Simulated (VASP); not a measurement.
# GaSb3 (Pm-3m) in VASP: relaxation of cell and atoms with PBE

Aim: the relaxation of cell and atoms of GaSb3 with PBE.

Everything below comes from runs of VASP 6.6.1. Logs are shortened: lines on timing, memory, paths and dates and some standing lists are left out, and cuts for length are marked.

## (1) The cell of the first run

It takes space group Pm-3m (No. 221, cubic). The conventional cell has a = 4.713 Å, b = 4.713 Å, c = 4.713 Å, α = 90.00°, β = 90.00°, γ = 90.00°. Within 4.4 Å of Ga (site symmetry m-3m) lie 12 Sb at 3.33 Å. Within 4.4 Å of Sb (site symmetry 4/mmm) lie 4 Ga at 3.33 Å and 8 Sb at 3.33 Å.

The cell was generated, and may not be a known phase.

## (2) Relaxation of cell and atoms, PBE

INCAR reads:

```
SYSTEM = GaSb3
  PREC = Accurate
  ENCUT = 500
  EDIFF = 1E-7
  ISMEAR = 0
  SIGMA = 0.2
  LREAL = .FALSE.
  LASPH = .TRUE.
  NELM = 120
  ALGO = Normal
  ISIF = 3
  LWAVE = .FALSE.
  LCHARG = .FALSE.
  GGA = PE
  IBRION = 2
  NSW = 36
  EDIFFG = -0.08
  GGA_COMPAT = .FALSE.
  NELMIN = 4
```

KPOINTS reads:

```
Automatic mesh
0
G
  4 4 4
  0 0 0
```

POSCAR reads:

```
GaSb3
1.0
    4.7129034700      0.0000000000      0.0000000000
    0.0000000000      4.7129034700      0.0000000000
    0.0000000000      0.0000000000      4.7129034700
Ga Sb
1 3
Direct
    0.0000000000      0.0000000000      0.0000000000
    0.0000000000      0.5000000000      0.5000000000
    0.5000000000      0.0000000000      0.5000000000
    0.5000000000      0.5000000000      0.0000000000
```

Potentials or basis: VASP PAW PBE potentials, release 64 (Ga_d, Sb).

On the command line:

```console
cat potpaw_PBE.64/Ga_d/POTCAR potpaw_PBE.64/Sb/POTCAR > POTCAR
mpirun -np 1 vasp_std > vasp.out
```

OUTCAR:

```text
SYSTEM = GaSb3
   PREC = Accurate
   ENCUT = 500
   EDIFF = 1E-7
   ISMEAR = 0
   LREAL = .FALSE.
   LASPH = .TRUE.
   NELM = 120
   ISIF = 3
   GGA = PE
   IBRION = 2
   NSW = 36
   EDIFFG = -0.08
   NELMIN = 4

 ion  position               nearest neighbor table
   1  0.000  0.000  0.000-   2 3.33   3 3.33   4 3.33   2 3.33   3 3.33   2 3.33   4 3.33   2 3.33
                             3 3.33   4 3.33   3 3.33   4 3.33
   2  0.000  0.500  0.500-   1 3.33   3 3.33   4 3.33   1 3.33   4 3.33   1 3.33   3 3.33   1 3.33
                             3 3.33   4 3.33   4 3.33   3 3.33
   3  0.500  0.000  0.500-   1 3.33   2 3.33   4 3.33   1 3.33   4 3.33   2 3.33   4 3.33   4 3.33
                             1 3.33   2 3.33   1 3.33   2 3.33
   4  0.500  0.500  0.000-   1 3.33   2 3.33   3 3.33   2 3.33   3 3.33   1 3.33   3 3.33   3 3.33
                             1 3.33   2 3.33   2 3.33   1 3.33

  LATTYP: Found a simple cubic cell.
 ALAT       =     4.7129034700

  Lattice vectors:

 A1 = (   4.7129034700,   0.0000000000,   0.0000000000)
 A2 = (   0.0000000000,   4.7129034700,   0.0000000000)
 A3 = (   0.0000000000,   0.0000000000,   4.7129034700)

Analysis of symmetry for initial positions (statically):
=====================================================================
 Subroutine PRICEL returns:
 Original cell was already a primitive cell.

 Routine SETGRP: Setting up the symmetry group for a
 simple cubic supercell.

 Subroutine GETGRP returns: Found 48 space group operations
 (whereof 48 operations were pure point group operations)
 out of a pool of 48 trial point group operations.

The static configuration has the point symmetry O_h .

Analysis of symmetry for dynamics (positions and initial velocities):
=====================================================================
 Subroutine PRICEL returns:
 Original cell was already a primitive cell.

 Routine SETGRP: Setting up the symmetry group for a
 simple cubic supercell.

 Subroutine GETGRP returns: Found 48 space group operations
 (whereof 48 operations were pure point group operations)
 out of a pool of 48 trial point group operations.

The dynamic configuration has the point symmetry O_h .

 Subroutine INISYM returns: Found 48 space group operations
 (whereof 48 operations are pure point group operations),
 and found     1 'primitive' translations

----------------------------------------------------------------------------------------

                                     Primitive cell

  volume of cell :     104.6805

  direct lattice vectors                    reciprocal lattice vectors
     4.712903470  0.000000000  0.000000000     0.212183425  0.000000000  0.000000000
     0.000000000  4.712903470  0.000000000     0.000000000  0.212183425  0.000000000
     0.000000000  0.000000000  4.712903470     0.000000000  0.000000000  0.212183425

  length of vectors
     4.712903470  4.712903470  4.712903470     0.212183425  0.212183425  0.212183425

  position of ions in fractional coordinates (direct lattice)
     0.000000000  0.000000000  0.000000000
     0.000000000  0.500000000  0.500000000
     0.500000000  0.000000000  0.500000000
     0.500000000  0.500000000  0.000000000

  ion indices of the primitive-cell ions
   primitive index   ion index
                 1           1
                 2           2
                 3           3
                 4           4

----------------------------------------------------------------------------------------

 KPOINTS: Automatic mesh

Automatic generation of k-mesh.
 Grid dimensions read from file:
 generate k-points for:    4    4    4

 Generating k-lattice:

  Cartesian coordinates                     Fractional coordinates (reciprocal lattice)
     0.053045856  0.000000000  0.000000000     0.250000000  0.000000000  0.000000000
     0.000000000  0.053045856  0.000000000     0.000000000  0.250000000  0.000000000
     0.000000000  0.000000000  0.053045856     0.000000000  0.000000000  0.250000000

  Length of vectors
     0.053045856  0.053045856  0.053045856

  Shift w.r.t. Gamma in fractional coordinates (k-lattice)
     0.000000000  0.000000000  0.000000000

 Subroutine IBZKPT returns following result:
 ===========================================

 Found     10 irreducible k-points:

 Following reciprocal coordinates:
            Coordinates               Weight
  0.000000  0.000000  0.000000      1.000000
  0.250000  0.000000  0.000000      6.000000
  0.500000  0.000000  0.000000      3.000000
  0.250000  0.250000  0.000000     12.000000
  0.500000  0.250000  0.000000     12.000000
  0.500000  0.500000  0.000000      3.000000
  0.250000  0.250000  0.250000      8.000000
  0.500000  0.250000  0.250000     12.000000
  0.500000  0.500000  0.250000      6.000000
  0.500000  0.500000  0.500000      1.000000
   k-points           NKPTS =     10   k-points in BZ     NKDIM =     10   number of bands    NBANDS=     18
   number of dos      NEDOS =    301   number of ions     NIONS =      4
   total plane-waves  NPLWV =  46656
   dimension x,y,z NGX =    36 NGY =   36 NGZ =   36
   dimension x,y,z NGXF=    72 NGYF=   72 NGZF=   72
   ions per type =               1   3
   NGX,Y,Z   is equivalent  to a cutoff of  12.70, 12.70, 12.70 a.u.
   NGXF,Y,Z  is equivalent  to a cutoff of  25.40, 25.40, 25.40 a.u.
 SYSTEM =  GaSb3
   PREC   = accura    normal or accurate (medium, high low for compatibility)
   ISTART =      0    job   : 0-new  1-cont  2-samecut
   ICHARG =      2    charge: 1-file 2-atom 10-const
   ISPIN  =      1    spin polarized calculation?
   LNONCOLLINEAR =      F non collinear calculations
   LSORBIT =      F    spin-orbit coupling
   LASPH  =      T    aspherical Exc in radial PAW
   ENCUT  =  500.0 eV  36.75 Ry    6.06 a.u.   8.59  8.59  8.59*2*pi/ulx,y,z
   NELM   =    120;   NELMIN=  4; NELMDL= -5     # of ELM steps
   EDIFF  = 0.1E-06   stopping-criterion for ELM
   LREAL  =      F    real-space projection
   EDIFFG = -.8E-01   stopping-criterion for IOM
   NSW    =     36    number of steps for IOM
   IBRION =      2    ionic relax: 0-MD 1-quasi-New 2-CG
   NFREE  =      1    steps in history (QN), initial steepest desc. (CG)
   ISIF   =      3    stress and relaxation
   ISYM   =      2    0-nonsym 1-usesym 2-fastsym
   POTIM  = 0.5000    time-step for ionic-motion
   TEBEG  =    0.0;   TEEND  =   0.0 temperature during run
   PSTRESS=    0.0 pullay stress
   NELECT =      28.0000    total number of electrons
   NUPDOWN=      -1.0000    fix difference up-down
   EMIN   =  10.00;   EMAX   =-10.00  energy-range for DOS
   EFERMI =   0.00;   METHOD = LEGACY
   ISMEAR =     0;   SIGMA  =   0.20  broadening in eV -4-tet -1-fermi 0-gaus
   EFERMI_NEDOS =   21; number of points for ismear=-14 and -15
   IALGO  =     38    algorithm
   IMIX   =      4    mixing-type and parameters
     AMIX     =   0.40;   BMIX     =  1.00
     AMIX_MAG =   1.60;   BMIX_MAG =  1.00
  volume/ion in A,a.u.               =      26.17       176.60
  Fermi-wavevector in a.u.,A,eV,Ry     =   1.054805  1.993293 15.138035  1.112614
  Thomas-Fermi vector in A             =   2.189979
   LORBIT       =      0    0 simple, 1 ext, 2 COOP (PROOUT), +10 PAW based schemes
   GGA     = PE    functional components
   LHFCALC =     F    Hartree Fock is set to
   AEXX    =    0.0000 exact exchange contribution
   IVDW    =     0    specifies the selected vdW correction
   LEPSILON=     F    determine dielectric tensor
   LRPA    =     F    only Hartree local field effects (RPA)
 conjugate gradient relaxation of ions
 non-spin polarized calculation
 Gauss-broadening in eV      SIGMA  =   0.20
  energy-cutoff  :      500.00
  volume of cell :      104.68
 maximum number of plane-waves:      2680
 NGX is ok and might be reduce to    36

 number of electron      27.9999991 magnetization

 Free energy of the ion-electron system (eV)
  ---------------------------------------------------
  ext. energy  EPLUGINS =         0.00000000
  ---------------------------------------------------
  free energy    TOTEN  =       -14.47150356 eV

  energy without entropy =      -14.41141803  energy(sigma->0) =      -14.44146079

 E-fermi :   7.3573     XC(G=0): -10.1465

 val. band max:        7.3116243446   @ k =   0.2500   0.2500   0.2500
 cond. band min:       7.3685509701   @ k =   0.5000   0.2500   0.2500
 fundamental gap:      0.0569266255
 Fermi energy:         7.3572974208

 k-point     1 :       0.0000    0.0000    0.0000
  band No.  band energies     occupation
      1      -7.5780      2.00000
      2      -7.5780      2.00000
      3      -7.5733      2.00000
      4      -7.5733      2.00000
      5      -7.5733      2.00000
      6      -4.9888      2.00000
[... 10 lines left out ...]
     17       9.1281      0.00000
     18       9.1281      0.00000

 k-point     2 :       0.2500    0.0000    0.0000
  band No.  band energies     occupation
      1      -7.5771      2.00000
      2      -7.5753      2.00000
      3      -7.5753      2.00000
      4      -7.5752      2.00000
      5      -7.5732      2.00000
      6      -4.5945      2.00000
[... 10 lines left out ...]
     17       9.1409      0.00000
     18       9.1409      0.00000

 k-point     3 :       0.5000    0.0000    0.0000
  band No.  band energies     occupation
      1      -7.5773      2.00000
      2      -7.5773      2.00000
      3      -7.5762      2.00000
      4      -7.5732      2.00000
      5      -7.5725      2.00000
      6      -3.7488      2.00000
[... 118 lines left out ...]
 k-point     9 :       0.5000    0.5000    0.2500
  band No.  band energies     occupation
      1      -7.5852      2.00000
      2      -7.5807      2.00000
      3      -7.5807      2.00000
      4      -7.5700      2.00000
      5      -7.5671      2.00000
      6      -1.9924      2.00000
[... 10 lines left out ...]
     17      10.8604      0.00000
     18      11.1586      0.00000

 k-point    10 :       0.5000    0.5000    0.5000
  band No.  band energies     occupation
      1      -7.5844      2.00000
      2      -7.5844      2.00000
      3      -7.5844      2.00000
      4      -7.5668      2.00000
      5      -7.5668      2.00000
      6      -1.5889      2.00000
[... 10 lines left out ...]
     17      11.5640      0.00000
     18      11.5640      0.00000

------------------------ aborting loop because EDIFF is reached ----------------------------------------

  FORCE on cell =-STRESS in cart. coord.  units (eV):
  Direction    XX          YY          ZZ          XY          YZ          ZX
  --------------------------------------------------------------------------------------
  -------------------------------------------------------------------------------------
  Total        0.1856853      0.1856853      0.1856853      0.0000000      0.0000000      0.0000000
  in kB        2.8419896      2.8419896      2.8419896      0.0000000      0.0000000      0.0000000
  external PRESSURE =       2.8419896 kB  Pullay stress =       0.0000000 kB

 VOLUME and BASIS-vectors are now :
 -----------------------------------------------------------------------------
  energy-cutoff  :      500.00
  volume of cell :      104.68
      direct lattice vectors                 reciprocal lattice vectors
     4.712903470  0.000000000  0.000000000     0.212183425  0.000000000  0.000000000
     0.000000000  4.712903470  0.000000000     0.000000000  0.212183425  0.000000000
     0.000000000  0.000000000  4.712903470     0.000000000  0.000000000  0.212183425

 POSITION                                       TOTAL-FORCE (eV/Angst)
 -----------------------------------------------------------------------------------
      0.00000      0.00000      0.00000         0.000000      0.000000      0.000000
      0.00000      2.35645      2.35645         0.000000      0.000000      0.000000
      2.35645      0.00000      2.35645         0.000000      0.000000      0.000000
      2.35645      2.35645      0.00000         0.000000      0.000000      0.000000
 -----------------------------------------------------------------------------------
    total drift:                                0.000000     -0.000000     -0.000000

  FREE ENERGIE OF THE ION-ELECTRON SYSTEM (eV)
  ---------------------------------------------------
  free  energy   TOTEN  =       -14.4715035578 eV

  energy  without entropy=      -14.4114180294  energy(sigma->0) =      -14.44146079

 reached required accuracy - stopping structural energy minimisation
```

Run time: 24 s. Hardware: 1 thread of Intel Xeon (Emerald Rapids), shared host; peak memory 0.21 GiB.

Results:

```yaml
Free_energy: -14.4715 eV
Pressure_after_relaxing: 0.3 GPa
Band_gap_on_the_k_mesh: zero (bands 14 and 15 overlap by 4.94 eV)
```

Final structure:
```xyz
4
Lattice="4.7129 0.0000 0.0000 0.0000 4.7129 0.0000 0.0000 0.0000 4.7129" Properties=species:S:1:pos:R:3 pbc="T T T"
Ga    0.0000    0.0000    0.0000
Sb    0.0000    2.3565    2.3565
Sb    2.3565    0.0000    2.3565
Sb    2.3565    2.3565    0.0000
```

Levels at points of the mesh, in eV from the Fermi level:
| k point | band 10 | band 11 | band 12 | band 13 | band 14 | band 15 | band 16 | band 17 | band 18 |
| --- | --- | --- | --- | --- | --- | --- | --- | --- | --- |
| (0.00, 0.00, 0.00) | -4.31 | -4.31 | -4.28 | 0.81 | 0.81 | 0.81 | 1.77 | 1.77 | 1.77 |
| (0.50, 0.00, 0.00) | -2.94 | -2.94 | -2.01 | -2.01 | -1.02 | -0.80 | 1.83 | 2.50 | 2.50 |
| (0.50, 0.50, 0.00) | -2.36 | -1.40 | -1.40 | -1.29 | -1.05 | -1.01 | -1.01 | 0.89 | 3.68 |
| (0.50, 0.50, 0.50) | -5.43 | -4.98 | -4.98 | -4.98 | 3.93 | 3.93 | 4.21 | 4.21 | 4.21 |

Caveat: the relaxation stopped at its first step, so nothing moved; spin-orbit coupling is left out, which moves the levels of the heavy elements.

The gap in the log of VASP goes by the Fermi energy; the results here count the filled bands.